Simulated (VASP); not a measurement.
# La (Fd-3m) in VASP: a series of runs, part 2 of 2

VASP 6.6.1. Earlier steps stand in the parts before.

### Step 3. Relaxation of cell and atoms, LDA, target pressure 170 GPa, at which the enthalpy is minimised

This run uses another cell than the first one, of 18.40 Å³/atom.

Input file INCAR:

```
  PREC = Accurate
  ENCUT = 600
  EDIFF = 1E-6
  ISMEAR = -1
  SIGMA = 0.08
  LREAL = F
  LASPH = T
  NELM = 100
  ALGO = Normal
  ISIF = 3
  LWAVE = F
  LCHARG = F
  GGA = CA
  IBRION = 2
  NSW = 32
  EDIFFG = -0.005
  PSTRESS = 1700.0
```

Input file KPOINTS:

```
Automatic mesh
0
Gamma
  13 13 13
```

Input file POSCAR:

```
La
1.0
    0.0000000000      2.6402029641      2.6402029641
    2.6402029641      0.0000000000      2.6402029641
    2.6402029641      2.6402029641      0.0000000000
La
2
Direct
   -0.1250000000     -0.1250000000     -0.1250000000
    0.1250000000      0.1250000000      0.1250000000
```

Potentials or basis: VASP PAW LDA potentials, release 64 (La).

Run with:

```sh
$ cat potpaw_LDA.64/La/POTCAR > POTCAR
$ mpirun -np 1 vasp_std > vasp.out
```

OUTCAR:

```text
PREC = Accurate
   ENCUT = 600
   EDIFF = 1E-6
   ISMEAR = -1
   LREAL = F
   LASPH = T
   NELM = 100
   ISIF = 3
   GGA = CA
   IBRION = 2
   NSW = 32
   EDIFFG = -0.005
   PSTRESS = 1700.0

 ion  position               nearest neighbor table
   1  0.875  0.875  0.875-   2 2.29   2 2.29   2 2.29   2 2.29
   2  0.125  0.125  0.125-   1 2.29   1 2.29   1 2.29   1 2.29

  LATTYP: Found a face centered cubic cell.
 ALAT       =     5.2804059282

  Lattice vectors:

 A1 = (   0.0000000000,   2.6402029641,   2.6402029641)
 A2 = (   2.6402029641,   0.0000000000,   2.6402029641)
 A3 = (   2.6402029641,   2.6402029641,   0.0000000000)

Analysis of symmetry for initial positions (statically):
=====================================================================
 Subroutine PRICEL returns:
 Original cell was already a primitive cell.

 Routine SETGRP: Setting up the symmetry group for a
 face centered cubic supercell.

 Subroutine GETGRP returns: Found 48 space group operations
 (whereof 12 operations were pure point group operations)
 out of a pool of 48 trial point group operations.

The static configuration has the point symmetry D_3d.
 The point group associated with its full space group is O_h .

Analysis of symmetry for dynamics (positions and initial velocities):
[... 235 lines left out ...]
--------------------------------------- Ionic step        3  -------------------------------------------

 number of electron      21.9999999 magnetization

 Free energy of the ion-electron system (eV)
  ---------------------------------------------------
  ext. energy  EPLUGINS =         0.00000000
  ---------------------------------------------------
  free energy    TOTEN  =         0.20231330 eV

  energy without entropy =        0.22306883  energy(sigma->0) =        0.21269106

 E-fermi :  15.4103     XC(G=0): -12.6077

 val. band max:       15.3787477083   @ k =   0.4615   0.0769   0.0000
 cond. band min:      15.4514365888   @ k =   0.4615   0.3846   0.0769
 fundamental gap:      0.0726888806
 Fermi energy:        15.4102688518

 k-point     1 :       0.0000    0.0000    0.0000
  band No.  band energies     occupation
      1     -20.3736      2.00000
      2     -11.0292      2.00000
      3      -3.5238      2.00000
      4      -3.5238      2.00000
      5      -3.5238      2.00000
      6       1.7515      2.00000
      7       1.7515      2.00000
      8       1.7515      2.00000
      9      12.9453      2.00000
     10      14.1062      2.00000
     11      14.1062      2.00000
     12      16.5027      0.00000
     13      16.5027      0.00000
     14      16.5027      0.00000
[... 401 lines left out ...]
      2     -14.9193      2.00000
      3      -5.1170      2.00000
      4      -4.6904      2.00000
      5      -1.5506      2.00000
      6       2.7958      2.00000
      7       4.0730      2.00000
      8       5.4058      2.00000
      9      12.9794      2.00000
     10      13.7876      2.00000
     11      14.7673      1.99935
     12      15.6824      0.06451
     13      15.9807      0.00160
     14      17.2168      0.00000
     15      18.0240      0.00000

 [... further k-points ...]

------------------------ aborting loop because EDIFF is reached ----------------------------------------

  FORCE on cell =-STRESS in cart. coord.  units (eV):
  Direction    XX          YY          ZZ          XY          YZ          ZX
  --------------------------------------------------------------------------------------
  -------------------------------------------------------------------------------------
  Total       39.0424106     39.0424106     39.0424106      0.0000000     -0.0000000     -0.0000000
  in kB     1699.8543619   1699.8543619   1699.8543619      0.0000000     -0.0000000     -0.0000000
  external PRESSURE =      -0.1456381 kB  Pullay stress =    1700.0000000 kB
[... 21 lines left out ...]
  energy  without entropy=        0.2230688275  energy(sigma->0) =        0.21269106

  enthalpy is  TOTEN    =        39.2480689338 eV   P V=       39.0457556382

 reached required accuracy - stopping structural energy minimisation
```

OSZICAR:

```text
N       E                     dE             d eps       ncg     rms          rms(c)
DAV:   1     0.242778622397E+03    0.24278E+03   -0.86448E+03  2648   0.271E+03
DAV:   2     0.442462463554E+02   -0.19853E+03   -0.19611E+03  3724   0.411E+02
DAV:   3     0.432297517756E+01   -0.39923E+02   -0.39303E+02  4616   0.193E+02
[... 21 lines left out ...]
DAV:   2     0.202228509937E+00    0.45242E-03   -0.21199E-03  4431   0.776E-01    0.924E-02
DAV:   3     0.202312919948E+00    0.84410E-04   -0.56750E-04  4191   0.329E-01    0.139E-02
DAV:   4     0.202313726132E+00    0.80618E-06   -0.43016E-05  4584   0.847E-02    0.130E-02
DAV:   5     0.202312562120E+00   -0.11640E-05   -0.55749E-06  3552   0.282E-02    0.597E-03
DAV:   6     0.202313295630E+00    0.73351E-06   -0.63752E-06  2672   0.540E-02
   3 F= 0.39248069E+02 E0= 0.39258447E+02  d E =-.478833E-05
```

CONTCAR:

```text
La
   1.00000000000000
    -0.0000000000000000    2.6399872684036803    2.6399872684036803
     2.6399872684036803   -0.0000000000000000    2.6399872684036803
     2.6399872684036803    2.6399872684036803   -0.0000000000000000
  La
     2
Direct
     0.8750000000000000    0.8750000000000000    0.8750000000000000
     0.1250000000000000    0.1250000000000000    0.1250000000000000

  0.00000000E+00  0.00000000E+00  0.00000000E+00
  0.00000000E+00  0.00000000E+00  0.00000000E+00
```

It took 2.5 min on 1 thread of AMD EPYC 7R13 (Zen 3), shared host; peak memory 0.17 GiB.

What came out:

| Item | Value |
| --- | --- |
| Free energy | 0.2023 eV |
| Relaxed volume | 18.40 Å³/atom |
| Relaxed cell | a = 3.734 Å, b = 3.734 Å, c = 3.734 Å, α = 60.00°, β = 60.00°, γ = 60.00° |
| Space group after relaxing (to 0.1 Å) | Fd-3m (No. 227) |
| Energy change on relaxing (the run minimises the enthalpy) | +4.8 meV/atom |
| Ionic steps | 3 |
| Pressure after relaxing | 170.0 GPa |
| Band gap on the k mesh | zero (bands 11 and 12 overlap by 0.45 eV) |

The path:
| step | energy change (eV) | largest force (eV/Å) | pressure (GPa) | volume (Å³) |
| --- | --- | --- | --- | --- |
| 1 | 0.0000 | 0.0000 | 169.85 | 36.81 |
| 2 | 0.0971 | 0.0000 | 171.36 | 36.72 |
| 3 | 0.0096 | 0.0000 | 169.99 | 36.80 |

Final structure:
```
CELL_PARAMETERS angstrom
0.00000 2.63999 2.63999
2.63999 0.00000 2.63999
2.63999 2.63999 0.00000
ATOMIC_POSITIONS crystal
La 0.87500 0.87500 0.87500
La 0.12500 0.12500 0.12500
```

Levels at points of the mesh, in eV from the Fermi level:
```tsv
k point	band 9	band 10	band 11	band 12	band 13	band 14
(0.00, 0.00, 0.00)	-2.46	-1.30	-1.30	1.09	1.09	1.09
```

Caveat: the cell is relaxed towards a set pressure, so the run minimises the enthalpy, not the energy; spin-orbit coupling is left out, which moves the levels of the heavy elements.

The gap in the log of VASP goes by the Fermi energy; the results here count the filled bands.